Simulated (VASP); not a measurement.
Zn, 1 atom in the cell. The structure is cubic, space group Fm-3m (No. 225). The conventional cell has a = 3.861 Å, b = 3.861 Å, c = 3.861 Å, α = 90.00°, β = 90.00°, γ = 90.00°. Zn (site symmetry m-3m) has 12 Zn at 2.73 Å within 3.6 Å.  This cell differs from its parent crystal: volume scaled by 0.95.

- Program: VASP 6.6.1
- Task: single point
- Functional: PBE
- Potentials or basis: VASP PAW PBE potentials, release 64 (Zn)
- Cutoff: 520 eV
- k mesh: 15 × 15 × 15
- Occupations: fermi-dirac, width 0.05 eV
- Spin: no spin polarisation
- Dipole correction: no
- Further INCAR settings: ALGO = Normal; EDIFF = 1e-07; NBANDS = 12

Potentials or basis: VASP PAW PBE potentials, release 64 (Zn).

Launch:

```bash
$ cat potpaw_PBE.64/Zn/POTCAR > POTCAR
$ mpirun -np 1 vasp_std > vasp.out
```

Hardware: 1 thread of Intel Xeon 6975P-C, with other jobs on the host.

Question: How long does it take, and how much memory?

Answer: It took 9.6 s on 1 thread of Intel Xeon 6975P-C, with other jobs on the host, peak memory 0.14 GiB. Counts: scf iterations 12, k points 120.
